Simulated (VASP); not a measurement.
SnTe: single point with PBEsol-based global hybrid with 25 % exact exchange

Crystal: SnTe.

```
Te Sn
1.0
     0.00000    3.15085    3.15085
     3.15085    0.00000    3.15085
     3.15085    3.15085    0.00000
Te Sn
1 1
Direct
  0.50000 0.50000 0.50000
  0.00000 0.00000 0.00000
```

```yaml
Program: VASP 6.6.1
Task: single point
Functional: PBEsol-based global hybrid with 25 % exact exchange
Potentials_or_basis: VASP PAW PBE potentials, release 64 (Te, Sn_d)
Cutoff: 520 eV
k_mesh: 4 × 4 × 4
Occupations: fermi-dirac, width 0.05 eV
Spin: no spin polarisation
```

- Pressure: -1.8 GPa
- Band gap on the k mesh: 0.64 eV

Levels at points of the mesh, in eV from the valence-band top:
```tsv
k point	band 7	band 8	band 9	band 10	band 11	band 12	band 13	band 14
(0.00, 0.00, 0.00)	-5.31	-2.69	-2.69	-2.69	4.47	4.47	4.47	5.73
(0.50, 0.00, 0.00)	-9.59	-2.31	-2.31	0.00	0.64	1.07	1.07	8.95
(0.50, 0.50, 0.00)	-7.37	-6.59	-4.49	-4.49	2.93	6.19	6.19	7.76
```

Wall time 19 min on 1 thread of AMD EPYC 7R43 64-Core Processor (Zen 3), with other jobs on the host, peak memory 0.17 GiB.

Caveat: the k points lie up to 0.43 Å⁻¹ apart; the PAW data sets were made with another functional, which shifts forces and pressure a little; spin-orbit coupling is left out, which moves the levels of the heavy elements. A k mesh can miss the band edges.
